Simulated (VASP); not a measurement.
HfB2:

```xyz
3
Lattice="3.1400 0.0000 0.0000 -1.5700 2.7193 0.0000 0.0000 0.0000 3.4800" Properties=species:S:1:pos:R:3 pbc="T T T"
Hf    0.0000    0.0000    0.0000
B     0.0000    1.8129    1.7400
B     1.5700    0.9064    1.7400
```

```yaml
Program: VASP 6.6.1
Task: relaxation of cell and atoms
Functional: LDA
Potentials_or_basis: VASP PAW LDA potentials, release 64 (Hf_pv, B)
Cutoff: 500 eV
k_mesh: 9 × 9 × 6
Occupations: gaussian, width 0.1 eV
Spin: no spin polarisation
```

At the start: pressure -9.7 GPa; volume 9.90 Å³/atom.

Problem. Where does the relaxation end?

Solution. Over 5 steps the energy falls by 11.5 meV/atom and the volume is 9.54 Å³/atom (-3.7 %); space group P6/mmm (No. 191, to 0.1 Å) before and after.

Step by step:
| step | energy change (eV) | largest force (eV/Å) | pressure (GPa) | volume (Å³) |
| --- | --- | --- | --- | --- |
| 1 | 0.0000 | 0.0000 | -9.66 | 29.71 |
| 2 | 0.0301 | 0.0000 | 15.36 | 27.22 |
| 3 | -0.0341 | 0.0000 | -0.10 | 28.63 |
| 4 | -0.0341 | 0.0000 | 0.10 | 28.61 |
| 5 | -0.0345 | 0.0000 | 0.09 | 28.61 |

Final structure:
```
Hf B
1.0
     3.10543    0.00000    0.00000
    -1.55271    2.68938    0.00000
     0.00000    0.00000    3.42508
Hf B
1 2
Cartesian
  -1.5527 2.6894 0.0000
  0.0000 1.7929 1.7125
  1.5527 0.8965 1.7125
```

Timing: the LDA cell relaxation behind this (3 atoms in its input) took 39 s on one MPI rank of Intel Xeon 8259CL. Launch command: `mpirun -np 1 vasp_std > vasp.out`. The host was shared, so the time is rough.
